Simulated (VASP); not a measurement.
# ZnS (F-43m) in VASP: a series of runs

The runs below take ZnS through single point, with PBE+D3(BJ).

Program: VASP 6.6.1. These are calculated values, not measurements. Logs are shortened: lines on timing, memory, paths and dates and some standing lists are left out, and cuts for length are marked.

## 1. The cell of the first run

Symmetry: F-43m, No. 216, cubic system. The conventional cell has a = 5.376 Å, b = 5.376 Å, c = 5.376 Å, α = 90.00°, β = 90.00°, γ = 90.00°. Within 3.1 Å of Zn (site symmetry -43m) lie 4 S at 2.33 Å. Within 3.1 Å of S (site symmetry -43m) lie 4 Zn at 2.33 Å.

## 2. Single point, PBE+D3(BJ)

INCAR reads:

```
SYSTEM = ZnS
PREC = Accurate
ENCUT = 500
EDIFF = 1E-6
ISMEAR = 0
SIGMA = 0.02
LREAL = .FALSE.
LASPH = .TRUE.
NELM = 120
ALGO = Normal
ISIF = 2
LWAVE = .FALSE.
LCHARG = .TRUE.
GGA = PE
IVDW = 12
LELF = .TRUE.
LVHAR = .TRUE.
NBANDS = 16
GGA_COMPAT = .FALSE.
```

KPOINTS reads:

```
Automatic mesh
0
G
  10 10 10
  0 0 0
```

POSCAR reads:

```
ZnS
1.0
    0.0000000000      2.6878620939      2.6878620939
    2.6878620939      0.0000000000      2.6878620939
    2.6878620939      2.6878620939      0.0000000000
Zn S
1 1
Direct
    0.0000000000      0.0000000000      0.0000000000
    0.7500000000      0.7500000000      0.7500000000
```

Potentials or basis: VASP PAW PBE potentials, release 64 (Zn, S).

On the command line:

```bash
cat potpaw_PBE.64/Zn/POTCAR potpaw_PBE.64/S/POTCAR > POTCAR
mpirun -np 1 vasp_std > vasp.out
```

OUTCAR:

```text
SYSTEM = ZnS
   PREC = Accurate
   ENCUT = 500
   EDIFF = 1E-6
   ISMEAR = 0
   LREAL = .FALSE.
   LASPH = .TRUE.
   NELM = 120
   ISIF = 2
   GGA = PE
   IVDW = 12
 IVDW          = 12

 ion  position               nearest neighbor table
   1  0.000  0.000  0.000-   2 2.33   2 2.33   2 2.33   2 2.33
   2  0.750  0.750  0.750-   1 2.33   1 2.33   1 2.33   1 2.33

  LATTYP: Found a face centered cubic cell.
 ALAT       =     5.3757241878

  Lattice vectors:

 A1 = (   0.0000000000,   2.6878620939,   2.6878620939)
 A2 = (   2.6878620939,   0.0000000000,   2.6878620939)
 A3 = (   2.6878620939,   2.6878620939,   0.0000000000)

Analysis of symmetry for initial positions (statically):
=====================================================================
 Subroutine PRICEL returns:
 Original cell was already a primitive cell.

 Routine SETGRP: Setting up the symmetry group for a
 face centered cubic supercell.

 Subroutine GETGRP returns: Found 24 space group operations
 (whereof 24 operations were pure point group operations)
 out of a pool of 48 trial point group operations.

The static configuration has the point symmetry T_d .

Analysis of symmetry for dynamics (positions and initial velocities):
=====================================================================
 Subroutine PRICEL returns:
 Original cell was already a primitive cell.

 Routine SETGRP: Setting up the symmetry group for a
 face centered cubic supercell.

 Subroutine GETGRP returns: Found 24 space group operations
 (whereof 24 operations were pure point group operations)
 out of a pool of 48 trial point group operations.

The dynamic configuration has the point symmetry T_d .

 Subroutine INISYM returns: Found 24 space group operations
 (whereof 24 operations are pure point group operations),
 and found     1 'primitive' translations

----------------------------------------------------------------------------------------

                                     Primitive cell

  volume of cell :      38.8375

  direct lattice vectors                    reciprocal lattice vectors
     0.000000000  2.687862094  2.687862094    -0.186021448  0.186021448  0.186021448
     2.687862094  0.000000000  2.687862094     0.186021448 -0.186021448  0.186021448
     2.687862094  2.687862094  0.000000000     0.186021448  0.186021448 -0.186021448

  length of vectors
     3.801211027  3.801211027  3.801211027     0.322198600  0.322198600  0.322198600

  position of ions in fractional coordinates (direct lattice)
     0.000000000  0.000000000  0.000000000
     0.750000000  0.750000000  0.750000000

  ion indices of the primitive-cell ions
   primitive index   ion index
                 1           1
                 2           2

----------------------------------------------------------------------------------------

 KPOINTS: Automatic mesh

Automatic generation of k-mesh.
 Grid dimensions read from file:
 generate k-points for:   10   10   10

 Generating k-lattice:

  Cartesian coordinates                     Fractional coordinates (reciprocal lattice)
    -0.018602145  0.018602145  0.018602145     0.100000000  0.000000000  0.000000000
     0.018602145 -0.018602145  0.018602145     0.000000000  0.100000000  0.000000000
     0.018602145  0.018602145 -0.018602145     0.000000000  0.000000000  0.100000000

  Length of vectors
     0.032219860  0.032219860  0.032219860

  Shift w.r.t. Gamma in fractional coordinates (k-lattice)
     0.000000000  0.000000000  0.000000000

 Subroutine IBZKPT returns following result:
 ===========================================

 Found     47 irreducible k-points:

 Following reciprocal coordinates:
            Coordinates               Weight
  0.000000  0.000000  0.000000      1.000000
  0.100000  0.000000  0.000000      8.000000
  0.200000  0.000000  0.000000      8.000000
  0.300000  0.000000  0.000000      8.000000
  0.400000  0.000000  0.000000      8.000000
  0.500000  0.000000  0.000000      4.000000
[... 16 lines left out ...]
  0.300000  0.300000  0.000000      6.000000
  0.400000  0.300000  0.000000     24.000000
 [... further k-points ...]
   k-points           NKPTS =     47   k-points in BZ     NKDIM =     47   number of bands    NBANDS=     16
   number of dos      NEDOS =    301   number of ions     NIONS =      2
   total plane-waves  NPLWV =  21952
   dimension x,y,z NGX =    28 NGY =   28 NGZ =   28
   dimension x,y,z NGXF=    56 NGYF=   56 NGZF=   56
   ions per type =               1   1
   NGX,Y,Z   is equivalent  to a cutoff of  12.25, 12.25, 12.25 a.u.
   NGXF,Y,Z  is equivalent  to a cutoff of  24.49, 24.49, 24.49 a.u.
 SYSTEM =  ZnS
   PREC   = accura    normal or accurate (medium, high low for compatibility)
   ISTART =      0    job   : 0-new  1-cont  2-samecut
   ICHARG =      2    charge: 1-file 2-atom 10-const
   ISPIN  =      1    spin polarized calculation?
   LNONCOLLINEAR =      F non collinear calculations
   LSORBIT =      F    spin-orbit coupling
   LASPH  =      T    aspherical Exc in radial PAW
   ENCUT  =  500.0 eV  36.75 Ry    6.06 a.u.   6.93  6.93  6.93*2*pi/ulx,y,z
   NELM   =    120;   NELMIN=  2; NELMDL= -5     # of ELM steps
   EDIFF  = 0.1E-05   stopping-criterion for ELM
   LREAL  =      F    real-space projection
   EDIFFG = 0.1E-04   stopping-criterion for IOM
   NSW    =      0    number of steps for IOM
   IBRION =     -1    ionic relax: 0-MD 1-quasi-New 2-CG
   NFREE  =      0    steps in history (QN), initial steepest desc. (CG)
   ISIF   =      2    stress and relaxation
   ISYM   =      2    0-nonsym 1-usesym 2-fastsym
   POTIM  = 0.5000    time-step for ionic-motion
   TEBEG  =    0.0;   TEEND  =   0.0 temperature during run
   PSTRESS=    0.0 pullay stress
   NELECT =      18.0000    total number of electrons
   NUPDOWN=      -1.0000    fix difference up-down
   EMIN   =  10.00;   EMAX   =-10.00  energy-range for DOS
   EFERMI =   0.00;   METHOD = LEGACY
   ISMEAR =     0;   SIGMA  =   0.02  broadening in eV -4-tet -1-fermi 0-gaus
   EFERMI_NEDOS =   21; number of points for ismear=-14 and -15
   IALGO  =     38    algorithm
   IMIX   =      4    mixing-type and parameters
     AMIX     =   0.40;   BMIX     =  1.00
     AMIX_MAG =   1.60;   BMIX_MAG =  1.00
  volume/ion in A,a.u.               =      19.42       131.04
  Fermi-wavevector in a.u.,A,eV,Ry     =   1.266919  2.394129 21.838474  1.605083
  Thomas-Fermi vector in A             =   2.400094
   LORBIT       =      0    0 simple, 1 ext, 2 COOP (PROOUT), +10 PAW based schemes
   GGA     = PE    functional components
   LHFCALC =     F    Hartree Fock is set to
   AEXX    =    0.0000 exact exchange contribution
   IVDW    =    12    specifies the selected vdW correction
   LEPSILON=     F    determine dielectric tensor
   LRPA    =     F    only Hartree local field effects (RPA)
 non-spin polarized calculation
 Gauss-broadening in eV      SIGMA  =   0.02
  energy-cutoff  :      500.00
  volume of cell :       38.84
 maximum number of plane-waves:       998
   NGX = 13   NGY = 13   NGZ = 13

 number of electron      18.0000010 magnetization

 Free energy of the ion-electron system (eV)
  ---------------------------------------------------
  ext. energy  EPLUGINS =         0.00000000
  ---------------------------------------------------
  free energy    TOTEN  =        -6.83785210 eV

  energy without entropy =       -6.83785210  energy(sigma->0) =       -6.83785210

 E-fermi :   2.3904     XC(G=0):  -9.7047

 val. band max:        2.2548252688   @ k =   0.0000   0.0000   0.0000
 cond. band min:       4.4383903862   @ k =   0.0000   0.0000   0.0000
 fundamental gap:      2.1835651174
 Fermi energy:         2.3904359031

 k-point     1 :       0.0000    0.0000    0.0000
  band No.  band energies     occupation
      1     -10.9966      2.00000
      2      -4.1481      2.00000
      3      -4.1481      2.00000
      4      -4.1481      2.00000
      5      -3.6310      2.00000
      6      -3.6310      2.00000
[... 8 lines left out ...]
     15      14.0359      0.00000
     16      14.2141      0.00000

 k-point     2 :       0.1000    0.0000    0.0000
  band No.  band energies     occupation
      1     -10.9190      2.00000
      2      -4.1491      2.00000
      3      -4.1338      2.00000
      4      -4.1338      2.00000
      5      -3.6323      2.00000
      6      -3.6323      2.00000
[... 8 lines left out ...]
     15      13.5893      0.00000
     16      14.8032      0.00000

 k-point     3 :       0.2000    0.0000    0.0000
  band No.  band energies     occupation
      1     -10.7045      2.00000
      2      -4.1335      2.00000
      3      -4.0986      2.00000
      4      -4.0986      2.00000
      5      -3.6324      2.00000
      6      -3.6324      2.00000
[... 8 lines left out ...]
     15      13.1678      0.00000
     16      14.8340      0.00000

 k-point     4 :       0.3000    0.0000    0.0000
  band No.  band energies     occupation
      1     -10.4126      2.00000
      2      -4.0609      2.00000
      3      -4.0609      2.00000
      4      -4.0475      2.00000
      5      -3.6238      2.00000
      6      -3.6238      2.00000
[... 8 lines left out ...]
     15      13.5443      0.00000
     16      14.2614      0.00000

 k-point     5 :       0.4000    0.0000    0.0000
  band No.  band energies     occupation
      1     -10.1490      2.00000
      2      -4.0368      2.00000
      3      -4.0368      2.00000
      4      -3.8073      2.00000
      5      -3.6079      2.00000
      6      -3.6079      2.00000
[... 8 lines left out ...]
     15      14.6990      0.00000
     16      14.6990      0.00000

 k-point     6 :       0.5000    0.0000    0.0000
  band No.  band energies     occupation
      1     -10.0403      2.00000
      2      -4.0294      2.00000
      3      -4.0294      2.00000
      4      -3.5994      2.00000
      5      -3.5994      2.00000
      6      -3.4240      2.00000
[... 8 lines left out ...]
     15      15.7037      0.00000
     16      15.7037      0.00000

 k-point     7 :       0.1000    0.1000    0.0000
  band No.  band energies     occupation
      1     -10.8931      2.00000
      2      -4.1628      2.00000
      3      -4.1222      2.00000
      4      -4.1222      2.00000
      5      -3.6425      2.00000
      6      -3.6235      2.00000
[... 8 lines left out ...]
     15      14.1657      0.00000
     16      15.0893      0.00000

 k-point     8 :       0.2000    0.1000    0.0000
  band No.  band energies     occupation
      1     -10.7240      2.00000
      2      -4.1645      2.00000
      3      -4.0884      2.00000
      4      -4.0869      2.00000
      5      -3.6511      2.00000
      6      -3.6167      2.00000
[... 8 lines left out ...]
     15      14.0319      0.00000
     16      15.8089      0.00000

 k-point     9 :       0.3000    0.1000    0.0000
  band No.  band energies     occupation
      1     -10.4563      2.00000
      2      -4.1207      2.00000
      3      -4.0459      2.00000
      4      -4.0387      2.00000
      5      -3.6467      2.00000
      6      -3.6078      2.00000
[... 8 lines left out ...]
     15      14.2211      0.00000
     16      15.2575      0.00000
[... 172 lines left out ...]
 k-point    19 :       0.5000    0.2000    0.0000
  band No.  band energies     occupation
      1      -9.9403      2.00000
      2      -4.0470      2.00000
      3      -3.9508      2.00000
      4      -3.7704      2.00000
      5      -3.5909      2.00000
      6      -3.4707      2.00000
[... 8 lines left out ...]
     15      15.7710      0.00000
     16      16.8784      0.00000

 k-point    20 :      -0.4000    0.2000    0.0000
  band No.  band energies     occupation
      1      -9.9153      2.00000
      2      -4.0277      2.00000
      3      -3.9601      2.00000
      4      -3.6850      2.00000
      5      -3.6145      2.00000
      6      -3.4180      2.00000
[... 8 lines left out ...]
     15      14.3135      0.00000
     16      16.7392      0.00000

 k-point    21 :      -0.3000    0.2000    0.0000
  band No.  band energies     occupation
      1     -10.0657      2.00000
      2      -4.0238      2.00000
      3      -3.9902      2.00000
      4      -3.8496      2.00000
      5      -3.6417      2.00000
      6      -3.5676      2.00000
[... 8 lines left out ...]
     15      15.5497      0.00000
     16      16.7617      0.00000

 k-point    22 :      -0.2000    0.2000    0.0000
  band No.  band energies     occupation
      1     -10.3138      2.00000
      2      -4.0495      2.00000
      3      -4.0355      2.00000
      4      -4.0242      2.00000
      5      -3.6536      2.00000
      6      -3.5918      2.00000
[... 8 lines left out ...]
     15      15.1977      0.00000
     16      16.9408      0.00000

 k-point    23 :       0.3000    0.3000    0.0000
  band No.  band energies     occupation
      1     -10.2167      2.00000
      2      -4.2086      2.00000
      3      -3.9408      2.00000
      4      -3.9408      2.00000
      5      -3.6638      2.00000
      6      -3.5795      2.00000
[... 8 lines left out ...]
     15      15.1090      0.00000
     16      19.0557      0.00000

 k-point    24 :       0.4000    0.3000    0.0000
  band No.  band energies     occupation
      1     -10.0084      2.00000
      2      -4.1749      2.00000
      3      -3.8942      2.00000
      4      -3.8852      2.00000
      5      -3.6075      2.00000
      6      -3.5715      2.00000
[... 8 lines left out ...]
     15      15.6569      0.00000
     16      18.2193      0.00000

 [... further k-points ...]

------------------------ aborting loop because EDIFF is reached ----------------------------------------

 Edisp (eV)   -0.62716

 E8    (eV) :    -0.2468

  FORCE on cell =-STRESS in cart. coord.  units (eV):
  Direction    XX          YY          ZZ          XY          YZ          ZX
  --------------------------------------------------------------------------------------
  -------------------------------------------------------------------------------------
  Total       0.03968     0.03968     0.03968     0.00000     0.00000     0.00000
  in kB       1.63676     1.63676     1.63676     0.00000     0.00000     0.00000
  external pressure =        1.64 kB  Pullay stress =        0.00 kB

 VOLUME and BASIS-vectors are now :
 -----------------------------------------------------------------------------
  energy-cutoff  :      500.00
  volume of cell :       38.84
      direct lattice vectors                 reciprocal lattice vectors
     0.000000000  2.687862094  2.687862094    -0.186021448  0.186021448  0.186021448
     2.687862094  0.000000000  2.687862094     0.186021448 -0.186021448  0.186021448
     2.687862094  2.687862094  0.000000000     0.186021448  0.186021448 -0.186021448

 POSITION                                       TOTAL-FORCE (eV/Angst)
 -----------------------------------------------------------------------------------
      0.00000      0.00000      0.00000        -0.000000     -0.000000     -0.000000
      4.03179      4.03179      4.03179         0.000000      0.000000      0.000000
 -----------------------------------------------------------------------------------
    total drift:                               -0.000001     -0.000001     -0.000001

  FREE ENERGIE OF THE ION-ELECTRON SYSTEM (eV)
  ---------------------------------------------------
  free  energy   TOTEN  =        -7.4650122955 eV

  energy  without entropy=       -7.4650122955  energy(sigma->0) =       -7.46501230
```

It took 22 s on 1 thread of Intel Xeon (Emerald Rapids), shared host; peak memory 0.18 GiB.

What came out:

- Free energy: -7.4650 eV
- Pressure: 0.2 GPa
- Band gap on the k mesh: 2.18 eV
- Dispersion energy per atom: -0.314 eV

## 3. Single point, PBE+D3(BJ)

This run uses another cell than the first one, of 19.55 Å³/atom.

INCAR reads:

```
SYSTEM = ZnS
PREC     = Accurate       ! precision mode
ENCUT    = 500            ! plane-wave cutoff, eV
EDIFF    = 1E-6           ! SCF threshold, eV
ISMEAR   = 0              ! smearing method
SIGMA    = 0.1            ! smearing width, eV
LREAL    = .False.        ! projectors in reciprocal space
LASPH    = .True.         ! aspherical terms in the spheres
NELM     = 120            ! most SCF steps
ALGO     = Normal         ! electronic algorithm
ISIF     = 2              ! what is computed and relaxed
LWAVE    = .False.        ! write WAVECAR
LCHARG   = .True.         ! write CHGCAR
GGA      = PE             ! functional
IVDW     = 12             ! dispersion correction
LELF     = .True.         ! ELF
LVHAR    = .True.       
NBANDS   = 16             ! bands
GGA_COMPAT= .False.
```

KPOINTS reads:

```
Automatic mesh
0
Gamma
  6 6 6
  0 0 0
```

POSCAR reads:

```
ZnS
1.0
    0.0000000000      2.6936828800      2.6936828800
    2.6936828800      0.0000000000      2.6936828800
    2.6936828800      2.6936828800      0.0000000000
Zn S
1 1
Direct
    0.0000000000      0.0000000000      0.0000000000
    0.7500000000      0.7500000000      0.7500000000
```

Potentials or basis: VASP PAW PBE potentials, release 64 (Zn, S).

On the command line:

```bash
cat potpaw_PBE.64/Zn/POTCAR potpaw_PBE.64/S/POTCAR > POTCAR
mpirun -np 1 vasp_std > vasp.out
```

Run time: 11 s. Hardware: 1 thread of Intel Xeon 8481C, shared host; peak memory 0.16 GiB.

The run converged. Its results:

```
Free energy                : -7.4618 eV
Pressure                   : -0.3 GPa
Band gap on the k mesh     : 2.15 eV
Dispersion energy per atom : -0.311 eV
```

Levels at points of the mesh, in eV from the valence-band top:
```csv
k point,band 7,band 8,band 9,band 10,band 11,band 12
"(0.00, 0.00, 0.00)",0.00,0.00,0.00,2.15,6.39,6.39
"(0.50, 0.00, 0.00)",-5.35,-0.88,-0.88,3.33,6.92,6.92
"(0.50, 0.50, 0.00)",-4.60,-2.25,-2.25,3.38,4.07,11.04
```
